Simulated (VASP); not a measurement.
# ZrAs2S2 (an interface model): relaxation of the atoms with PBE+D4

The system is ZrAs2S2 (an interface model).

```
S Zr As
1.0
     3.61150    0.00000    0.00000
    -1.80575    3.12765    0.00000
     0.00000    0.00000   22.50000
S Zr As
2 1 2
Direct
  0.33333 0.66667 0.33333
  0.66667 0.33333 0.46222
  0.00000 0.00000 0.39778
  0.33333 0.66667 0.60444
  0.00000 0.00000 0.66667
```

```json
{
 "Program": "VASP 6.6.1",
 "Task": "relaxation of the atoms",
 "Functional": "PBE",
 "Dispersion": "D4",
 "Potentials or basis": "VASP PAW PBE potentials, release 64 (S, Zr_sv, As)",
 "Cutoff": "450 eV",
 "k mesh": "12 × 12 × 1",
 "Occupations": "gaussian, width 0.04 eV",
 "Spin": "no spin polarisation",
 "Dipole correction": "yes",
 "Further INCAR settings": "ALGO = Normal; EDIFF = 1e-07; NELMDL = -8; IBRION = 2; EDIFFG = -0.006; NSW = 90",
 "Atoms held along some axes (from 0)": "atom 0 along a and b; atom 3 along a and b"
}
```

```
Energy gained by relaxing  : 6.6 meV/atom
Ionic steps                : 18
Band gap on the k mesh     : 0.15 eV (least direct gap 0.89 eV)
Dispersion energy per atom : -0.274 eV
```

The path:
| step | energy change (eV) | largest force on free atoms (eV/Å) | pressure (GPa) |
| --- | --- | --- | --- |
| 1 | 0.0000 | 0.4090 | 0.35 |
| 2 | -0.0094 | 0.1788 | 0.14 |
| 3 | -0.0111 | 0.1408 | 0.02 |
| 4 | -0.0111 | 0.1452 | 0.01 |
| 5 | -0.0121 | 0.0707 | -0.10 |
| 6 | -0.0121 | 0.0735 | -0.10 |
| 7 | -0.0127 | 0.0720 | -0.10 |
| 8 | -0.0143 | 0.0677 | -0.10 |
| 9 | -0.0174 | 0.0589 | -0.09 |
| 10 | -0.0231 | 0.0606 | -0.06 |
| 11 | -0.0310 | 0.0669 | 0.00 |
| 12 | -0.0250 | 0.1943 | 0.18 |
| 13 | -0.0327 | 0.0705 | 0.04 |
| 14 | -0.0165 | 0.6873 | 0.21 |
| 15 | -0.0330 | 0.0197 | 0.05 |
| 16 | -0.0330 | 0.0191 | 0.05 |
| 17 | -0.0327 | 0.0741 | 0.16 |
| 18 | -0.0330 | 0.0055 | 0.08 |

Final structure:
```
CELL_PARAMETERS angstrom
3.61150 0.00000 0.00000
-1.80575 3.12765 0.00000
0.00000 0.00000 22.50000
ATOMIC_POSITIONS crystal
S 0.33333 0.66667 0.33833
S 0.66667 0.33333 0.46982
Zr 0.00000 0.00000 0.40377
As 0.33333 0.66667 0.59544
As 0.00000 0.00000 0.65708
```

Levels at points of the mesh, in eV from the valence-band top:
```
           k point  band 13  band 14  band 15  band 16  band 17  band 18  band 19  band 20  band 21
(0.00, 0.00, 0.00)    -0.85    -0.85    -0.08    -0.08    -0.04     0.89     0.89     1.63     2.18
(0.50, 0.00, 0.00)    -3.17    -2.37    -1.98    -1.72    -1.30     0.15     2.03     2.75     3.07
```

Wall time 33 min on 1 thread of Intel Xeon 8259CL (shared host), peak memory 0.39 GiB.
